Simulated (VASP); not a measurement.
Set up this calculation in VASP 6.6.1, as the native input.

* Task: single point
* Functional: r2SCAN
* Potentials or basis: VASP PAW PBE potentials, release 64 (Hf_pv, N)
* Cutoff: 520 eV
* k mesh: 12 × 12 × 12
* Occupations: gaussian, width 0.15 eV
* Spin: no spin polarisation
* Dipole correction: no
* Further INCAR settings: ALGO = Normal; EDIFF = 1e-06; NBANDS = 14

Crystal: HfN.

```
Hf N
1.0
     0.00000    2.44581    2.44581
     2.44581    0.00000    2.44581
     2.44581    2.44581    0.00000
Hf N
1 1
Direct
  0.00002 0.99999 0.99999
  0.74998 0.75001 0.75001
```

One way to write it, as run:

POSCAR

```
HfN
1.0
    0.0000000000      2.4458088209      2.4458088209
    2.4458088209      0.0000000000      2.4458088209
    2.4458088209      2.4458088209      0.0000000000
Hf N
1 1
Direct
    0.0000228834     -0.0000076394     -0.0000099675
    0.7499771166      0.7500076394      0.7500099675
```

INCAR.step1

```
SYSTEM = HfN
  ALGO = Normal
  EDIFF = 1E-4
  ENCUT = 520
  GGA = PE
  ISMEAR = 0
  LASPH = .True.
  LCHARG = .False.
  LREAL = .False.
  LWAVE = .True.
  NBANDS = 14
  NELM = 80
  PREC = Accurate
  SIGMA = 0.15
```

INCAR.step2

```
SYSTEM = HfN
  ALGO = Normal
  EDIFF = 1E-6
  ENCUT = 520
  ISIF = 2
  ISMEAR = 0
  ISTART = 1
  LASPH = .True.
  LCHARG = .True.
  LELF = .True.
  LMIXTAU = .True.
  LREAL = .False.
  LVHAR = .True.
  LWAVE = .False.
  METAGGA = R2SCAN
  NBANDS = 14
  NELM = 80
  PREC = Accurate
  SIGMA = 0.15
```

KPOINTS

```
k-points
0
Gamma
  12 12 12
  0 0 0
```

Potentials or basis: VASP PAW PBE potentials, release 64 (Hf_pv, N).

The run is started by

```sh
$ cat potpaw_PBE.64/Hf_pv/POTCAR potpaw_PBE.64/N/POTCAR > POTCAR
$ cp INCAR.step1 INCAR
$ mpirun -np 1 vasp_std > vasp.out
$ cp INCAR.step2 INCAR
$ mpirun -np 1 vasp_std > vasp.out
```

It gave:

```
Pressure               : -1.2 GPa
Band gap on the k mesh : zero (an odd number of electrons rules out a gap without spin polarisation)
```

Caveat: the PAW data sets were made with another functional, which shifts forces and pressure a little; spin-orbit coupling is left out, which moves the levels of the heavy elements; an odd number of electrons without spin polarisation forces a metal; a magnetic or distorted state may lie lower.

It took 3.9 min on 1 thread of Intel(R) Xeon(R) Platinum 8259CL CPU @ 2.50GHz (Skylake/Cascade Lake) (shared host), peak memory 0.23 GiB.
